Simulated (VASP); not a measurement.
# LaSeCl in VASP: relaxation of the atoms with PBE+D3(BJ)

Aim: the relaxation of the atoms of LaSeCl with PBE+D3(BJ).

Everything below comes from runs of VASP 6.6.1. Logs are shortened: lines on timing, memory, paths and dates and some standing lists are left out, and cuts for length are marked.

### 1 The cell of the first run

The cell holds a slab with vacuum, 3 atoms: a = 4.243 Å, b = 4.243 Å, c = 32.000 Å, α = 90.00°, β = 90.00°, γ = 120.00°.

### 2 Relaxation of the atoms, PBE+D3(BJ) (biaxial strain +0.020)

Contents of INCAR:

```
ALGO = Normal ; DIPOL = 0.5 0.5 0.500
EDIFF = 1E-7 ; EDIFFG = -0.01
ENCUT = 450 ; GGA = PE
GGA_COMPAT = F ; IBRION = 2
IDIPOL = 3 ; ISIF = 2
ISMEAR = 0 ; IVDW = 12
LASPH = T ; LCHARG = F
LDIPOL = T ; LMAXMIX = 6
LREAL = F ; LWAVE = F
NELM = 200 ; NELMDL = -8
NELMIN = 4 ; NSW = 60
PREC = Accurate ; SIGMA = 0.02
```

Contents of KPOINTS:

```
k-points
0
Gamma
  9 9 1
```

Contents of POSCAR:

```
LaSeCl
1.0
    4.2428365918      0.0000000000      0.0000000000
   -2.1214182959      3.6744042726      0.0000000000
    0.0000000000      0.0000000000     32.0000000000
La Se Cl
1 1 1
Direct
    0.0000000000      0.0000000000      0.5024490969
    0.3333333333      0.6666666667      0.5526787054
    0.3333333333      0.6666666667      0.4448721977
```

Potentials or basis: VASP PAW PBE potentials, release 64 (La, Se, Cl).

The run is started by

```console
$ cat potpaw_PBE.64/La/POTCAR potpaw_PBE.64/Se/POTCAR potpaw_PBE.64/Cl/POTCAR > POTCAR
$ mpirun -np 1 vasp_std > vasp.out
```

OUTCAR:

```text
EDIFF = 1E-7
   EDIFFG = -0.01
   ENCUT = 450
   GGA = PE
   IBRION = 2
   ISIF = 2
   ISMEAR = 0
   IVDW = 12
   LASPH = T
   LREAL = F
   NELM = 200
   NELMDL = -8
   NELMIN = 4
   NSW = 60
   PREC = Accurate
 IVDW          = 12

 ion  position               nearest neighbor table
   1  0.000  0.000  0.502-   2 2.93   2 2.93   2 2.93   3 3.07   3 3.07   3 3.07
   2  0.333  0.667  0.553-   1 2.93   1 2.93   1 2.93
   3  0.333  0.667  0.445-   1 3.07   1 3.07   1 3.07

  LATTYP: Found a hexagonal cell.
 ALAT       =     4.2428365918
 C/A-ratio  =     7.5421240737

  Lattice vectors:

 A1 = (   4.2428365918,   0.0000000000,   0.0000000000)
 A2 = (  -2.1214182959,   3.6744042726,   0.0000000000)
 A3 = (   0.0000000000,   0.0000000000,  32.0000000000)

Analysis of symmetry for initial positions (statically):
=====================================================================
 Subroutine PRICEL returns:
 Original cell was already a primitive cell.

 Routine SETGRP: Setting up the symmetry group for a
 hexagonal supercell.

 Subroutine GETGRP returns: Found  6 space group operations
 (whereof  6 operations were pure point group operations)
 out of a pool of 24 trial point group operations.

The static configuration has the point symmetry C_3v.

Analysis of symmetry for dynamics (positions and initial velocities):
=====================================================================
 Subroutine PRICEL returns:
 Original cell was already a primitive cell.

 Routine SETGRP: Setting up the symmetry group for a
 hexagonal supercell.

 Subroutine GETGRP returns: Found  6 space group operations
 (whereof  6 operations were pure point group operations)
 out of a pool of 24 trial point group operations.

The dynamic configuration has the point symmetry C_3v.

 Subroutine INISYM returns: Found  6 space group operations
 (whereof  6 operations are pure point group operations),
 and found     1 'primitive' translations

----------------------------------------------------------------------------------------

                                     Primitive cell

  volume of cell :     498.8767

  direct lattice vectors                    reciprocal lattice vectors
     4.242836592  0.000000000  0.000000000     0.235691377  0.136076480  0.000000000
    -2.121418296  3.674404273  0.000000000     0.000000000  0.272152960  0.000000000
     0.000000000  0.000000000 32.000000000     0.000000000  0.000000000  0.031250000

  length of vectors
     4.242836592  4.242836592 32.000000000     0.272152960  0.272152960  0.031250000

  position of ions in fractional coordinates (direct lattice)
     0.000000000  0.000000000  0.502449097
     0.333333333  0.666666667  0.552678705
     0.333333333  0.666666667  0.444872198

  ion indices of the primitive-cell ions
   primitive index   ion index
                 1           1
                 2           2
                 3           3

----------------------------------------------------------------------------------------

 KPOINTS: k-points

Automatic generation of k-mesh.
 Grid dimensions read from file:
 generate k-points for:    9    9    1

 Generating k-lattice:

  Cartesian coordinates                     Fractional coordinates (reciprocal lattice)
     0.026187931  0.015119609  0.000000000     0.111111111  0.000000000  0.000000000
     0.000000000  0.030239218  0.000000000     0.000000000  0.111111111  0.000000000
     0.000000000  0.000000000  0.031250000     0.000000000  0.000000000  1.000000000

  Length of vectors
     0.030239218  0.030239218  0.031250000

  Shift w.r.t. Gamma in fractional coordinates (k-lattice)
     0.000000000  0.000000000  0.000000000

 Subroutine IBZKPT returns following result:
 ===========================================

 Found     12 irreducible k-points:

 Following reciprocal coordinates:
            Coordinates               Weight
  0.000000  0.000000  0.000000      1.000000
  0.111111  0.000000  0.000000      6.000000
  0.222222  0.000000  0.000000      6.000000
  0.333333  0.000000  0.000000      6.000000
  0.444444  0.000000  0.000000      6.000000
  0.111111  0.111111  0.000000      6.000000
  0.222222  0.111111  0.000000     12.000000
  0.333333  0.111111  0.000000     12.000000
  0.444444  0.111111  0.000000      6.000000
  0.222222  0.222222  0.000000      6.000000
  0.333333  0.222222  0.000000     12.000000
  0.333333  0.333333  0.000000      2.000000
   k-points           NKPTS =     12   k-points in BZ     NKDIM =     12   number of bands    NBANDS=     16
   number of dos      NEDOS =    301   number of ions     NIONS =      3
   total plane-waves  NPLWV = 201600
   dimension x,y,z NGX =    30 NGY =   30 NGZ =  224
   dimension x,y,z NGXF=    60 NGYF=   60 NGZF=  448
   ions per type =               1   1   1
   NGX,Y,Z   is equivalent  to a cutoff of  11.75, 11.75, 11.64 a.u.
   NGXF,Y,Z  is equivalent  to a cutoff of  23.51, 23.51, 23.27 a.u.
 SYSTEM =  unknown system
   PREC   = accura    normal or accurate (medium, high low for compatibility)
   ISTART =      0    job   : 0-new  1-cont  2-samecut
   ICHARG =      2    charge: 1-file 2-atom 10-const
   ISPIN  =      1    spin polarized calculation?
   LNONCOLLINEAR =      F non collinear calculations
   LSORBIT =      F    spin-orbit coupling
   LASPH  =      T    aspherical Exc in radial PAW
   ENCUT  =  450.0 eV  33.07 Ry    5.75 a.u.   7.34  7.34 55.35*2*pi/ulx,y,z
   NELM   =    200;   NELMIN=  4; NELMDL= -8     # of ELM steps
   EDIFF  = 0.1E-06   stopping-criterion for ELM
   LREAL  =      F    real-space projection
   EDIFFG = -.1E-01   stopping-criterion for IOM
   NSW    =     60    number of steps for IOM
   IBRION =      2    ionic relax: 0-MD 1-quasi-New 2-CG
   NFREE  =      1    steps in history (QN), initial steepest desc. (CG)
   ISIF   =      2    stress and relaxation
   ISYM   =      2    0-nonsym 1-usesym 2-fastsym
   POTIM  = 0.5000    time-step for ionic-motion
   TEBEG  =    0.0;   TEEND  =   0.0 temperature during run
   PSTRESS=    0.0 pullay stress
   NELECT =      24.0000    total number of electrons
   NUPDOWN=      -1.0000    fix difference up-down
   EMIN   =  10.00;   EMAX   =-10.00  energy-range for DOS
   EFERMI =   0.00;   METHOD = LEGACY
   ISMEAR =     0;   SIGMA  =   0.02  broadening in eV -4-tet -1-fermi 0-gaus
   EFERMI_NEDOS =   21; number of points for ismear=-14 and -15
   IALGO  =     38    algorithm
   IMIX   =      4    mixing-type and parameters
     AMIX     =   0.40;   BMIX     =  1.00
     AMIX_MAG =   1.60;   BMIX_MAG =  1.00
  volume/ion in A,a.u.               =     166.29      1122.20
  Fermi-wavevector in a.u.,A,eV,Ry     =   0.595407  1.125157  4.823400  0.354510
  Thomas-Fermi vector in A             =   1.645360
   LORBIT       =      0    0 simple, 1 ext, 2 COOP (PROOUT), +10 PAW based schemes
   GGA     = PE    functional components
   LHFCALC =     F    Hartree Fock is set to
   AEXX    =    0.0000 exact exchange contribution
   IVDW    =    12    specifies the selected vdW correction
   LEPSILON=     F    determine dielectric tensor
   LRPA    =     F    only Hartree local field effects (RPA)
 conjugate gradient relaxation of ions
 non-spin polarized calculation
 Gauss-broadening in eV      SIGMA  =   0.02
  energy-cutoff  :      450.00
  volume of cell :      498.88
 maximum number of plane-waves:     10929
 NGX is ok and might be reduce to    30
   NGX = 15   NGY = 15   NGZ =111

 dipolmoment           0.000000      0.000000     -0.000007 electrons x Angstroem

--------------------------------------- Ionic step        1  -------------------------------------------

 number of electron      24.0000004 magnetization

 Free energy of the ion-electron system (eV)
  ---------------------------------------------------
  ext. energy  EPLUGINS =         0.00000000
  ---------------------------------------------------
  free energy    TOTEN  =       -15.95480080 eV

  energy without entropy =      -15.95480080  energy(sigma->0) =      -15.95480080

------------------------ aborting loop because EDIFF is reached ----------------------------------------

 Edisp (eV)   -0.54217

 E8    (eV) :    -0.2647

  FORCE on cell =-STRESS in cart. coord.  units (eV):
  Direction    XX          YY          ZZ          XY          YZ          ZX
  --------------------------------------------------------------------------------------
  -------------------------------------------------------------------------------------
  Total      -1.29553    -1.29553    -0.65763     0.00000     0.00000     0.00000
  in kB      -4.16069    -4.16069    -2.11201     0.00000     0.00000     0.00000
  external pressure =       -3.48 kB  Pullay stress =        0.00 kB
[... 145 lines left out ...]
  energy  without entropy=      -16.5023461220  energy(sigma->0) =      -16.50234612

--------------------------------------- Ionic step        5  -------------------------------------------

 number of electron      24.0000003 magnetization

 dipolmoment           0.000000      0.000000      0.057893 electrons x Angstroem

 Free energy of the ion-electron system (eV)
  ---------------------------------------------------
  ext. energy  EPLUGINS =         0.00000000
  ---------------------------------------------------
  free energy    TOTEN  =       -15.95808661 eV

  energy without entropy =      -15.95808661  energy(sigma->0) =      -15.95808661

 E-fermi :  -4.7532     XC(G=0):  -1.9369

 val. band max:       -4.9011068641   @ k =   0.2222   0.2222   0.0000
 cond. band min:      -2.5636313071   @ k =   0.2222   0.2222   0.0000
 fundamental gap:      2.3374755570
 Fermi energy:        -4.7531624438

 k-point     1 :       0.0000    0.0000    0.0000
  band No.  band energies     occupation
      1     -36.5548      2.00000
      2     -20.6469      2.00000
      3     -20.1282      2.00000
      4     -20.1282      2.00000
      5     -18.9214      2.00000
      6     -15.1628      2.00000
[... 8 lines left out ...]
     15      -1.7325      0.00000
     16      -1.6686      0.00000
[... 194 lines left out ...]
      2     -20.8097      2.00000
      3     -20.4024      2.00000
      4     -20.2267      2.00000
      5     -18.8467      2.00000
      6     -14.9868      2.00000
[... 8 lines left out ...]
     15      -1.8087      0.00000
     16      -1.6940      0.00000

------------------------ aborting loop because EDIFF is reached ----------------------------------------

 vacuum level on the upper side and lower side of the slab       (xc-potential included)         0.248        -0.412

 Edisp (eV)   -0.54446

 E8    (eV) :    -0.2658

  FORCE on cell =-STRESS in cart. coord.  units (eV):
  Direction    XX          YY          ZZ          XY          YZ          ZX
  --------------------------------------------------------------------------------------
  -------------------------------------------------------------------------------------
  Total      -1.03024    -1.03024    -0.03734    -0.00000    -0.00000     0.00000
  in kB      -3.30868    -3.30868    -0.11993    -0.00000    -0.00000     0.00000
  external pressure =       -2.25 kB  Pullay stress =        0.00 kB
[... 18 lines left out ...]
  FREE ENERGIE OF THE ION-ELECTRON SYSTEM (eV)
  ---------------------------------------------------
  free  energy   TOTEN  =       -16.5025492899 eV

  energy  without entropy=      -16.5025492899  energy(sigma->0) =      -16.50254929

 reached required accuracy - stopping structural energy minimisation

 vacuum level on the upper side and lower side of the slab         2.087         1.417
```

It took 12 min on 1 thread of Intel Xeon 8259CL, shared host; peak memory 0.6 GiB.

Results:

* Free energy: -16.5025 eV
* Energy gained by relaxing: 1.9 meV/atom
* Ionic steps: 5
* Largest force after relaxing: 0.004 eV/Å
* Band gap on the k mesh: 2.34 eV
* Dispersion energy per atom: -0.181 eV

Forces on the atoms (eV/Å):
```
La   0.000  0.000  0.004
Se   0.000  0.000 -0.003
Cl   0.000  0.000 -0.001
```

The path:
```
step  energy change (eV)  largest force (eV/Å)  pressure (GPa)
   1              0.0000                0.2711           -0.35
   2             -0.0039                0.1259           -0.29
   3             -0.0048                0.0871           -0.25
   4             -0.0054                0.0456           -0.24
   5             -0.0056                0.0041           -0.22
```

Final structure:
```
La Se Cl
1.0
     4.24284    0.00000    0.00000
    -2.12142    3.67440    0.00000
     0.00000    0.00000   32.00000
La Se Cl
1 1 1
Direct
  0.00000 0.00000 0.50269
  0.33333 0.66667 0.55181
  0.33333 0.66667 0.44550
```

Levels at points of the mesh, in eV from the valence-band top:
| k point | band 10 | band 11 | band 12 | band 13 | band 14 | band 15 |
| --- | --- | --- | --- | --- | --- | --- |
| (0.00, 0.00, 0.00) | -0.50 | -0.50 | -0.42 | 2.51 | 3.17 | 3.17 |

Caveat: the cell differs from its parent crystal (biaxial strain +0.020); spin-orbit coupling is left out, which moves the levels of the heavy elements.
